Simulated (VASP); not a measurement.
# Al32O47 (a cell with a defect) in VASP: notebook, part 2 of 2

VASP 6.6.1. The steps go on from the part before.

### Step 3. Single point, PBE

INCAR

```
SYSTEM = Al32O47
PREC     = Accurate       ! precision mode
ENCUT    = 520            ! plane-wave cutoff, eV
EDIFF    = 1E-6           ! SCF threshold, eV
ISMEAR   = 0              ! smearing method
SIGMA    = 0.01           ! smearing width, eV
LREAL    = Auto         
LASPH    = .True.         ! aspherical terms in the spheres
NELM     = 120            ! most SCF steps
ALGO     = Normal         ! electronic algorithm
ISIF     = 2              ! what is computed and relaxed
LWAVE    = .False.        ! write WAVECAR
LCHARG   = .False.        ! write CHGCAR
GGA      = PE             ! functional
NELECT   = 376.0        
NBANDS   = 234            ! bands
GGA_COMPAT= .False.
```

KPOINTS

```
Automatic mesh
0
Gamma
  1 1 1
  0 0 0
```

POSCAR

```
Al32O47
1.0
    4.8078835217      2.7758328471      8.7484141900
   -4.8078835212      2.7758328488      8.7484141892
    0.0000000017     -5.5516656896      8.7484141908
Al O
32 47
Direct
    0.3205068883      0.3217805378      0.3216475862
    0.3935287618      0.4480762270      0.4185664559
    0.0728219457      0.0758070414      0.0734557528
    0.1866634955      0.1726994761      0.1708525280
    0.3244212441      0.3266073879      0.8190597403
    0.4259047442      0.4253169434      0.9275015091
    0.0740691964      0.0728257100      0.5746188198
    0.1740313372      0.1767340442      0.6785388164
    0.3219863748      0.8249014412      0.3265466851
    0.4251301069      0.9245841397      0.4286694826
    0.0767684854      0.5759133398      0.0704884109
    0.1713259510      0.6808895028      0.1754430998
    0.3227926606      0.8214365988      0.8254333362
    0.4231630927      0.9244274475      0.9302899923
    0.0614453360      0.5805055574      0.5786634074
    0.1752902306      0.6778904924      0.6755562918
    0.8545664281      0.3327834295      0.3033139568
    0.9276082102      0.4297105663      0.4295896027
    0.5737033722      0.0723765629      0.0802360273
    0.6750811870      0.1782550595      0.1780216566
    0.8229794439      0.3226821622      0.8267829841
    0.9261118554      0.4248170935      0.9264665748
    0.5656338414      0.0563951775      0.5857605112
    0.6824750596      0.1656016281      0.6949546637
    0.8221808663      0.8238763977      0.3260516986
    0.9236905897      0.9322974230      0.4247320916
    0.5735080180      0.5750084222      0.0732727818
    0.6745986812      0.6780916957      0.1763438813
    0.8249563925      0.8210488340      0.8269587639
    0.9253178188      0.9259234396      0.9299276471
    0.5730431166      0.5733339576      0.5730885213
    0.6744018862      0.6711117477      0.6789912287
    0.2218638163      0.0288967301      0.3751072254
    0.4708290341      0.1248639548      0.2805150476
    0.0407209901      0.3736271007      0.2186417616
    0.3809611520      0.2209133185      0.0233080287
    0.1240619398      0.2768752611      0.4744841602
    0.2787517615      0.4729664079      0.1244929755
    0.2227255355      0.0290487682      0.8752785502
    0.4775899458      0.1304717719      0.7655267183
    0.0262433754      0.3762491325      0.7224696469
    0.3779136520      0.2263172486      0.5276189486
    0.1267103297      0.2787822329      0.9707203973
    0.2777193811      0.4741315938      0.6213605618
    0.2073909527      0.5327084202      0.3777196359
    0.4693480001      0.6234832947      0.2814923420
    0.0236514637      0.8789438270      0.2238097081
    0.3722612281      0.7216158901      0.0320223647
    0.1213944296      0.7806401880      0.4725737450
    0.2783771275      0.9727800829      0.1255462244
    0.2244547728      0.5275412603      0.8724224980
    0.4713579793      0.6223342294      0.7784651535
    0.0253807482      0.8760767526      0.7223073433
    0.3740762906      0.7219581270      0.5286832183
    0.1240612131      0.7786179994      0.9727315058
    0.2782412152      0.9727441234      0.6261503745
    0.7155434984      0.0391563935      0.3792979635
    0.9703659839      0.1299939720      0.2772375808
    0.5258651138      0.3769140420      0.2291686184
    0.8740235547      0.2226785104      0.0294027447
    0.7787650571      0.4698642695      0.1278892761
    0.7228560092      0.0219765991      0.8844552504
    0.9698610055      0.1252082706      0.7786174904
    0.5325751472      0.3720587902      0.7121339108
    0.8702115221      0.2237425639      0.5250382130
    0.6238166089      0.2785770143      0.9738307238
    0.7772816492      0.4708483153      0.6265062501
    0.7222529666      0.5221978588      0.3744393375
    0.9693569501      0.6268694752      0.2783791199
    0.5274769254      0.8741141905      0.2240683928
    0.8758509488      0.7193397156      0.0297369162
    0.6242843317      0.7775216972      0.4727905902
    0.7767521022      0.9728978833      0.1290144150
    0.7206253757      0.5272876599      0.8772520210
    0.9697256073      0.6258140217      0.7785816120
    0.5252582808      0.8668879552      0.7293810496
    0.8671443326      0.7280446617      0.5304526498
    0.6240619607      0.7786458113      0.9727083032
    0.7705055514      0.9858729504      0.6208422552
```

Potentials or basis: VASP PAW PBE potentials, release 64 (Al, O).

Launch:

```bash
$ cat potpaw_PBE.64/Al/POTCAR potpaw_PBE.64/O/POTCAR > POTCAR
$ mpirun -np 1 vasp_gam > vasp.out
```

Run time: 12 min. Hardware: 1 thread of Intel Xeon 8259CL, shared host; peak memory 0.92 GiB.

The run converged. Its results:

| Item | Value |
| --- | --- |
| Free energy | -603.7742 eV |
| Largest force | 0.015 eV/Å |

Forces in eV/Å, atoms in the order of the input:
```
Al  -0.005 -0.002 -0.002
Al   0.000 -0.001  0.013
Al   0.003 -0.002 -0.008
Al  -0.005 -0.002  0.010
Al   0.001 -0.001 -0.006
Al  -0.002  0.000  0.005
Al   0.004 -0.001 -0.006
Al   0.000  0.000  0.007
Al  -0.002  0.002 -0.010
Al  -0.001  0.000  0.006
Al   0.002 -0.002 -0.008
Al   0.003 -0.002  0.006
Al   0.002  0.002 -0.006
Al   0.005  0.000  0.007
Al   0.004  0.002 -0.010
Al   0.000 -0.001  0.008
Al   0.000  0.003 -0.014
Al   0.003  0.002  0.002
Al   0.004  0.003 -0.011
Al   0.001  0.002  0.009
Al  -0.001  0.002 -0.007
Al  -0.002  0.004  0.010
Al  -0.003  0.000 -0.006
Al   0.006  0.002  0.004
Al   0.000  0.003 -0.006
Al   0.002  0.001  0.008
Al  -0.001  0.005 -0.006
Al  -0.003  0.002  0.006
Al  -0.003  0.001 -0.010
Al   0.001  0.000  0.007
Al  -0.001  0.000 -0.013
Al  -0.004 -0.003  0.011
O   -0.004  0.000  0.001
O    0.000 -0.004 -0.002
O    0.003  0.005  0.004
O    0.003  0.001 -0.001
O    0.002 -0.002  0.001
O    0.002  0.000  0.002
O   -0.001  0.001  0.001
O   -0.004  0.000  0.002
O    0.003  0.003  0.000
O    0.002 -0.001 -0.002
O    0.000  0.004  0.000
O    0.003 -0.008  0.006
O   -0.008 -0.002 -0.001
O    0.002  0.002  0.002
O    0.001  0.001  0.001
O    0.002 -0.003  0.001
O   -0.001  0.000 -0.002
O    0.000  0.000  0.002
O   -0.002  0.001 -0.001
O   -0.001 -0.004 -0.003
O   -0.001  0.001 -0.002
O    0.003 -0.003 -0.002
O   -0.003  0.004  0.000
O    0.001  0.002  0.002
O   -0.004  0.004 -0.003
O    0.001 -0.007 -0.003
O    0.009  0.005 -0.005
O    0.002 -0.005  0.001
O   -0.001 -0.002 -0.003
O   -0.001 -0.002  0.006
O   -0.003 -0.002 -0.001
O   -0.004  0.002  0.004
O   -0.001 -0.004  0.002
O   -0.001  0.002 -0.001
O    0.004 -0.001 -0.001
O   -0.008 -0.004  0.004
O   -0.003 -0.003  0.000
O   -0.001  0.000  0.002
O    0.004 -0.005  0.002
O   -0.001  0.003  0.000
O    0.004  0.001  0.002
O   -0.003  0.000  0.001
O   -0.001 -0.002  0.001
O    0.000  0.000 -0.003
O    0.000 -0.001  0.001
O   -0.002  0.002 -0.001
O    0.002  0.001 -0.001
```

Levels at points of the mesh, in eV from the Fermi level:
```
           k point  band 184  band 185  band 186  band 187  band 188  band 189  band 190  band 191  band 192  band 193
(0.00, 0.00, 0.00)     -0.28     -0.28     -0.17     -0.15     -0.11      3.62      6.13      7.18      7.73      8.01
```

Caveat: the k points lie up to 0.79 Å⁻¹ apart; the cell carries a net charge on a neutralising background, which shifts energy and pressure; the cell is charged against a uniform background, so pressure and absolute levels hang on convention.

### Step 4. Single point, r2SCAN

POSCAR

```
Al32O47
1.0
    4.8078835245      2.7758328471      8.7484141875
   -4.8078835245      2.7758328471      8.7484141875
    0.0000000000     -5.5516656942      8.7484141875
Al O
32 47
Direct
    0.3245580331      0.3250835863      0.3245894395
    0.4369830490      0.4200449410      0.4276164717
    0.0743024766      0.0743339824      0.0738989115
    0.1740546626      0.1781672534      0.1770391293
    0.3241866087      0.3245244081      0.8239906059
    0.4261160942      0.4262267854      0.9268657022
    0.0748719026      0.0737951801      0.5740971914
    0.1761704252      0.1761531792      0.6764409856
    0.3242008105      0.8246195480      0.3238037298
    0.4265926599      0.9265948828      0.4259963040
    0.0741182467      0.5735285238      0.0746232240
    0.1769184051      0.6756162482      0.1767202526
    0.3244064637      0.8235522321      0.8242340222
    0.4261678682      0.9258068783      0.9267678549
    0.0769940584      0.5731978674      0.5720574772
    0.1766930953      0.6763336303      0.6759051316
    0.8140888174      0.3226875016      0.3301529930
    0.9265040224      0.4256508092      0.4251419541
    0.5737073564      0.0744713048      0.0745482347
    0.6769470093      0.1760202818      0.1760740893
    0.8244402119      0.3242268418      0.8236752904
    0.9267759511      0.4264667723      0.9256342959
    0.5739353424      0.0721253274      0.5752774323
    0.6770358107      0.1749420791      0.6781374347
    0.8248843935      0.8233763347      0.3239954603
    0.9267728253      0.9262886618      0.4256931162
    0.5745025106      0.5740665857      0.0739449044
    0.6764658147      0.6763426751      0.1761730586
    0.8248239168      0.8235099237      0.8244894454
    0.9266469214      0.9260022314      0.9266964425
    0.5740506840      0.5741873620      0.5742042166
    0.6773254497      0.6756982201      0.6757775259
    0.2218456556      0.0287234280      0.3751014882
    0.4721448136      0.1255926101      0.2782985019
    0.0274710493      0.3757509894      0.2227537266
    0.3750524026      0.2222174995      0.0281361565
    0.1255035624      0.2775930692      0.4726477675
    0.2788723673      0.4718299444      0.1252487513
    0.2226898637      0.0284756966      0.8748921594
    0.4734095734      0.1262661830      0.7761795235
    0.0291559159      0.3751483872      0.7215352283
    0.3766934005      0.2209786828      0.5279904477
    0.1253039524      0.2787152876      0.9717309000
    0.2800662544      0.4713489360      0.6248128782
    0.2236459807      0.5274876331      0.3744747460
    0.4728915482      0.6255978217      0.2775936782
    0.0285761045      0.8752152378      0.2217538598
    0.3756162895      0.7218781380      0.0281981789
    0.1256816770      0.7785029409      0.4715584727
    0.2781182857      0.9726870963      0.1249193354
    0.2223956405      0.5284905391      0.8750356188
    0.4723729222      0.6247370734      0.7782483449
    0.0283250078      0.8753675189      0.7217714451
    0.3753047693      0.7223470473      0.5283263018
    0.1255080942      0.7782631498      0.9719950796
    0.2788342227      0.9716039576      0.6253652826
    0.7219242918      0.0295146678      0.3754597540
    0.9709292079      0.1254552146      0.2788821130
    0.5301734555      0.3745392188      0.2212373744
    0.8757162791      0.2219133582      0.0278731655
    0.7780909876      0.4726474414      0.1246762404
    0.7221457828      0.0279648697      0.8758464793
    0.9722144941      0.1248697201      0.7786127147
    0.5290709958      0.3747870532      0.7206965879
    0.8742789649      0.2222695601      0.5292159347
    0.6254373891      0.2783981048      0.9714636219
    0.7788765072      0.4719051675      0.6246728341
    0.7208198444      0.5290010207      0.3756911099
    0.9721305662      0.6249781829      0.2784066550
    0.5286001368      0.8755208999      0.2218599567
    0.8753990294      0.7220576172      0.0283782569
    0.6255862279      0.7787409263      0.4718247397
    0.7786614776      0.9719837972      0.1254924586
    0.7224000781      0.5283999733      0.8747585519
    0.9728514969      0.6253595813      0.7775821584
    0.5288720371      0.8743744435      0.7222803462
    0.8759655992      0.7220758536      0.5280302075
    0.6255119602      0.7790717065      0.9712126277
    0.7775528572      0.9740559716      0.6240320689
```

INCAR.step1

```
SYSTEM = Al32O47
ALGO     = Normal         ! electronic algorithm
EDIFF    = 1E-5           ! SCF threshold, eV
ENCUT    = 580            ! plane-wave cutoff, eV
GGA      = PE             ! functional
GGA_COMPAT= .False.      
ISMEAR   = -1             ! smearing method
LASPH    = .True.         ! aspherical terms in the spheres
LCHARG   = .False.        ! write CHGCAR
LREAL    = Auto         
LWAVE    = .True.         ! write WAVECAR
NBANDS   = 234            ! bands
NELM     = 120            ! most SCF steps
PREC     = Accurate       ! precision mode
SIGMA    = 0.01           ! smearing width, eV
```

INCAR.step2

```
SYSTEM = Al32O47
ALGO     = Normal         ! electronic algorithm
EDIFF    = 1E-6           ! SCF threshold, eV
ENCUT    = 580            ! plane-wave cutoff, eV
GGA_COMPAT= .False.      
ISIF     = 2              ! what is computed and relaxed
ISMEAR   = -1             ! smearing method
ISTART   = 1            
LASPH    = .True.         ! aspherical terms in the spheres
LCHARG   = .False.        ! write CHGCAR
LMIXTAU  = .True.       
LREAL    = Auto         
LWAVE    = .False.        ! write WAVECAR
METAGGA  = R2SCAN         ! meta-GGA
NBANDS   = 234            ! bands
NELM     = 120            ! most SCF steps
PREC     = Accurate       ! precision mode
SIGMA    = 0.01           ! smearing width, eV
```

KPOINTS

```
k-points
0
Gamma
  1 1 1
  0 0 0
```

Launch:

```bash
$ cat potpaw_PBE.64/Al/POTCAR potpaw_PBE.64/O/POTCAR > POTCAR
$ cp INCAR.step1 INCAR
$ mpirun -np 1 vasp_gam > vasp.out
$ cp INCAR.step2 INCAR
$ mpirun -np 1 vasp_gam > vasp.out
```

Run time: 54 min. Hardware: 1 thread of Intel Xeon 8259CL, shared host; peak memory 1.2 GiB.

The run converged. Its results:

```
Free energy            : -756.0103 eV
Pressure               : -8.3 GPa
Largest force          : 0.233 eV/Å
Band gap on the k mesh : 4.56 eV
```

Forces in eV/Å, atoms in the order of the input:
```
Al  -0.009  0.009  0.041
Al  -0.178  0.019 -0.149
Al  -0.002  0.000  0.043
Al  -0.008 -0.004 -0.043
Al  -0.009 -0.006  0.057
Al  -0.001  0.005 -0.038
Al  -0.004  0.001  0.040
Al  -0.002  0.000 -0.045
Al   0.010  0.001  0.038
Al   0.006 -0.003 -0.043
Al  -0.004 -0.003  0.042
Al   0.004  0.001 -0.045
Al   0.008 -0.001  0.039
Al   0.006  0.003 -0.050
Al   0.005  0.003  0.043
Al  -0.001 -0.002 -0.039
Al   0.074  0.159  0.148
Al  -0.006  0.006 -0.042
Al   0.002  0.000  0.039
Al  -0.007  0.006 -0.049
Al  -0.003 -0.001  0.036
Al  -0.006 -0.007 -0.036
Al   0.046 -0.087 -0.028
Al   0.051 -0.076  0.032
Al   0.003 -0.001  0.037
Al   0.013 -0.003 -0.050
Al   0.005 -0.005  0.040
Al   0.006 -0.006 -0.038
Al   0.000  0.002  0.047
Al  -0.004 -0.004 -0.044
Al   0.003  0.005  0.049
Al   0.002 -0.006 -0.046
O    0.034 -0.002 -0.001
O    0.026  0.026 -0.002
O   -0.007 -0.019  0.014
O   -0.016  0.032  0.000
O    0.021 -0.033  0.003
O   -0.035  0.002  0.004
O    0.037  0.003  0.003
O    0.024  0.017 -0.003
O   -0.014 -0.027  0.002
O   -0.001  0.028  0.018
O    0.020 -0.033  0.000
O   -0.031 -0.001 -0.001
O    0.015 -0.005 -0.022
O    0.024  0.032  0.010
O   -0.018 -0.030  0.006
O   -0.020  0.031  0.005
O    0.015 -0.029  0.000
O   -0.028  0.001 -0.005
O    0.036  0.002 -0.003
O    0.014  0.028  0.000
O   -0.017 -0.030 -0.003
O   -0.018  0.028 -0.005
O    0.016 -0.026  0.001
O   -0.037  0.002  0.001
O    0.040 -0.008 -0.009
O    0.016  0.026 -0.001
O   -0.019 -0.028  0.003
O   -0.018  0.025  0.002
O   -0.037 -0.003 -0.009
O    0.033  0.004 -0.003
O    0.015  0.031  0.001
O   -0.015 -0.041  0.008
O   -0.019  0.014 -0.013
O    0.017 -0.032  0.002
O   -0.037 -0.006  0.003
O    0.035  0.005  0.000
O    0.015  0.033  0.003
O   -0.021 -0.032 -0.002
O   -0.018  0.031 -0.005
O    0.016 -0.029  0.002
O   -0.035  0.000  0.000
O    0.039  0.002 -0.001
O    0.017  0.026  0.005
O   -0.025 -0.025  0.007
O   -0.021  0.035  0.001
O    0.012 -0.028 -0.004
O   -0.027 -0.005 -0.002
```

Stress tensor (GPa, compression positive):
```
-8.52 -0.27 -0.11
-0.27 -8.20 -0.06
-0.11 -0.06 -8.10
```

Levels at points of the mesh, in eV from the valence-band top:
```csv
k point,band 185,band 186,band 187,band 188,band 189,band 190,band 191,band 192,band 193,band 194
"(0.00, 0.00, 0.00)",-2.69,-2.55,-2.52,-2.49,0.00,4.56,5.23,5.39,5.89,6.92
```

Caveat: the k points lie up to 0.79 Å⁻¹ apart; the PAW data sets were made with another functional, which shifts forces and pressure a little.
